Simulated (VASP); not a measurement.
**Pd: single point with PBE**

Crystal: Pd.

```
Pd
1.0
     0.00288    1.91384    1.90207
     1.91617    0.00618    1.89877
     1.91738    1.91174    0.00498
Pd
1
Cartesian
  0.0000 0.0000 0.0000
```

This cell differs from its parent crystal: the cell strained at random.

```yaml
Program: VASP 6.6.1
Task: single point
Functional: PBE
Potentials_or_basis: VASP PAW PBE potentials, release 64 (Pd)
Cutoff: 520 eV
k_mesh: 16 × 16 × 16
Occupations: gaussian, width 0.1 eV
Spin: no spin polarisation
Dipole_correction: no
Further_INCAR_settings: ALGO = Fast; EDIFF = 1e-06; NBANDS = 11
```

* Pressure: 21.4 GPa
* Band gap on the k mesh: zero (bands 5 and 6 overlap by 1.76 eV)

Stress tensor (GPa, compression positive):
```
21.14 -0.20 -0.09
-0.20 21.38 -0.45
-0.09 -0.45 21.81
```

Levels at points of the mesh, in eV from the Fermi level:
| k point | band 1 | band 2 | band 3 | band 4 | band 5 | band 6 | band 7 | band 8 | band 9 | band 10 |
| --- | --- | --- | --- | --- | --- | --- | --- | --- | --- | --- |
| (0.00, 0.00, 0.00) | -7.65 | -3.19 | -3.16 | -3.09 | -1.41 | -1.33 | 17.17 | 22.17 | 22.26 | 22.47 |
| (0.50, 0.00, 0.00) | -5.81 | -3.27 | -3.14 | -0.05 | -0.03 | 0.85 | 7.80 | 16.55 | 21.56 | 21.81 |
| (0.00, 0.50, 0.00) | -5.81 | -3.25 | -3.17 | -0.06 | -0.01 | 0.88 | 7.85 | 16.52 | 21.54 | 21.71 |
| (0.50, 0.50, 0.00) | -5.96 | -5.64 | -0.07 | 0.31 | 0.33 | 3.43 | 11.54 | 13.37 | 13.46 | 22.36 |
| (0.00, 0.00, 0.50) | -5.81 | -3.22 | -3.19 | -0.07 | -0.01 | 0.87 | 7.83 | 16.53 | 21.60 | 21.69 |
| (0.50, 0.00, 0.50) | -5.96 | -5.64 | -0.07 | 0.28 | 0.35 | 3.30 | 11.37 | 13.50 | 13.58 | 22.47 |
| (0.00, 0.50, 0.50) | -5.96 | -5.64 | -0.07 | 0.29 | 0.33 | 3.24 | 11.29 | 13.50 | 13.68 | 22.49 |
| (0.50, 0.50, 0.50) | -5.81 | -3.25 | -3.16 | -0.06 | -0.03 | 0.82 | 7.75 | 16.58 | 21.63 | 21.83 |

Run time: 98 s on 1 thread of Intel(R) Xeon(R) 6975P-C (Granite Rapids) (shared host), peak memory 0.4 GiB.

Caveat: the cell differs from its parent crystal (the cell strained at random); the cell stands under pressure.
